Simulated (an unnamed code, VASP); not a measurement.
**Two plane-wave programs on Al3Cl**

```
Al Cl
1.0
     4.36182    0.00000    0.00000
     0.00000    4.36182    0.00000
     0.00000    0.00000    4.36182
Al Cl
3 1
Cartesian
  0.0000 2.1809 2.1809
  2.1809 0.0000 2.1809
  2.1809 2.1809 0.0000
  0.0000 0.0000 0.0000
```

Change from the starting cell: species swapped into the Fe3Pt type (Pm-3m, No. 221).

Alike in both runs: functional PBE; k mesh 5 × 5 × 5; occupations gaussian, width 0.2 eV; no spin polarisation.

The unnamed code relaxed the structure, and its values are those at the end. VASP's run is a single point on that final structure, the one shown.

|  | VASP | unnamed code |
| --- | --- | --- |
| version | VASP 6.6.1 | unnamed code |
| potentials or method | VASP PAW PBE potentials, release 64 (Al, Cl), cutoff 500 eV | scalar-relativistic, plane waves, PAW |
| valence electrons in the cell | 16 | 16 |

|  | VASP | unnamed code | unnamed code less VASP |
| --- | --- | --- | --- |
| gap on the k mesh at the Fermi level (eV) | none | none | - |
| pressure (GPa) | -0.5 | -0.5 | +0.01 |

A gap of «none» marks a metal or a gap that the smearing closes.

How long it took:

|  | unnamed code | VASP |
| --- | --- | --- |
| wall time | 1.2 s | not given |
| run on | 1 thread | 1 core |
| processor | AMD EPYC 9R45 (Zen 5) | Intel Xeon 6975P-C |
| launch command | `dft run input.yaml --threads 1 --pin off --max-ram 2560MiB --backend cpu --events-out ev --progress --plain --runs-dir out` | `mpirun -np 1 vasp_std > vasp.out` |

Each time is that of a single run on a shared host, so it is rough. The unnamed code's time covers its whole relaxation, of 3 steps. The unnamed code was a development build.
